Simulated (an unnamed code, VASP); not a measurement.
## Two plane-wave programs on WS2

File INCAR:

```
SYSTEM = WS2
ALGO = Normal ; EDIFF = 1E-7
ENCUT = 520 ; GGA = PE
ISIF = 2 ; ISMEAR = 0
IVDW = 12 ; LASPH = .True.
LCHARG = .True. ; LELF = .True.
LREAL = .False. ; LVHAR = .True.
LWAVE = .False. ; NBANDS = 20
NELM = 60 ; PREC = Accurate
SIGMA = 0.05
```

Contents of KPOINTS:

```
k-points
0
Gamma
  12 12 2
  0 0 0
```

File POSCAR:

```
WS2
1.0
    3.1597167055      0.0000000000      0.0000000000
   -1.5798583527      2.7363949357      0.0000000000
    0.0000000000      0.0000000000     16.9394647289
W S
1 2
Direct
    0.3333333333      0.6666666667      0.0000000000
    0.6666666667      0.3333333333      0.9069626068
    0.6666666667      0.3333333333      0.0930373932
```

Input for the unnamed code:

```yaml
crystal:
  lattice:
    - [3.1597167055, 0.0, 0.0]
    - [-1.5798583527, 2.7363949357, 0.0]
    - [0.0, 0.0, 16.9394647289]
  atoms:
    - { symbol: W, position: [0.3333333333, 0.6666666667, 0.0] }
    - { symbol: S, position: [0.6666666667, 0.3333333333, 0.9069626068] }
    - { symbol: S, position: [0.6666666667, 0.3333333333, 0.0930373932] }
basis:
  ecutwfc: 420
kpoints:
  mp_grid: { grid: [12, 12, 2] }
hamiltonian:
  xc: pbe
  dispersion: d3bj
scf:
  occupations: { method: gaussian, width: 0.05 }
output:
  forces: true
  stress: true
  eigenvalues: true
  write_density: true
  write_potential: true
  elf: true
  volumetric_format: npy
```

Alike in both runs: task single point; functional PBE; dispersion D3(BJ); k mesh 12 × 12 × 2; occupations gaussian, width 0.05 eV; no spin polarisation.

```csv
,VASP,unnamed code
version,VASP 6.6.1,unnamed code
potentials or method,"VASP PAW PBE potentials, release 64 (W_sv, S)","scalar-relativistic, plane waves, PAW"
plane-wave cutoff (eV),520,420
valence electrons in the cell,26,26
```

|  | VASP | unnamed code | unnamed code less VASP |
| --- | --- | --- | --- |
| gap on the k mesh at the Fermi level (eV) | 1.92 | 1.92 | -0.003 |
| least direct gap on the mesh (eV) | 1.92 | 1.92 | -0.003 |

The unnamed code's warnings: xc potential rough in thin density.

Neither program's run includes spin-orbit coupling.

Time and hardware:

|  | unnamed code | VASP |
| --- | --- | --- |
| wall time | 6 s | not given |
| run on | 1 thread | 1 core |
| processor | Intel Xeon 6975P-C (Granite Rapids) | Intel Xeon Platinum 8375C (Ice Lake) |
| launch command | `dft run input.yaml --threads 1 --pin off --max-ram 2048MiB --backend cpu --events-out ev --progress --plain --runs-dir out` | `mpirun -np 1 vasp_std > vasp.out` |

Each run was timed once on a host shared with other jobs, which can slow it. A time includes anything else that the run computed. The unnamed code was a development build. These times show the scale of the cost.
